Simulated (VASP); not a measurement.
AlP: single point with PBE

AlP:

```xyz
2
Lattice="0.0000 2.6861 2.6861 2.6861 0.0000 2.6861 2.6861 2.6861 0.0000" Properties=species:S:1:pos:R:3 pbc="T T T"
Al    0.0000    0.0000    0.0000
P     1.3431    1.3431    1.3431
```

```json
{
  "Program": "VASP 6.6.1",
  "Task": "single point",
  "Functional": "PBE",
  "Potentials or basis": "VASP PAW PBE potentials, release 64 (Al, P)",
  "Cutoff": "500 eV",
  "k mesh": "2 × 2 × 2",
  "Occupations": "gaussian, width 0.01 eV",
  "Spin": "no spin polarisation",
  "Dipole correction": "no",
  "Further INCAR settings": "ALGO = Normal; EDIFF = 1e-06; NBANDS = 11"
}
```

| Quantity | Value |
| --- | --- |
| Pressure | 14.0 GPa |
| Band gap on the k mesh | 1.27 eV, indirect (least direct gap 3.56 eV) |

Levels at points of the mesh, in eV from the valence-band top:
| k point | band 1 | band 2 | band 3 | band 4 | band 5 | band 6 | band 7 | band 8 |
| --- | --- | --- | --- | --- | --- | --- | --- | --- |
| (0.00, 0.00, 0.00) | -11.84 | 0.00 | 0.00 | 0.00 | 3.70 | 4.40 | 4.40 | 4.40 |
| (0.50, 0.00, 0.00) | -9.98 | -5.90 | -0.83 | -0.83 | 2.86 | 4.60 | 4.60 | 8.28 |
| (0.50, 0.50, 0.00) | -9.22 | -5.63 | -2.29 | -2.29 | 1.27 | 2.26 | 11.36 | 11.36 |

Wall time 3 s on 1 thread of AMD EPYC 7R43 64-Core Processor (Zen 3) (shared host), peak memory 0.11 GiB.

Caveat: the k points lie up to 1.01 Å⁻¹ apart. PBE gaps usually lie below the measured ones, often by a third to a half.
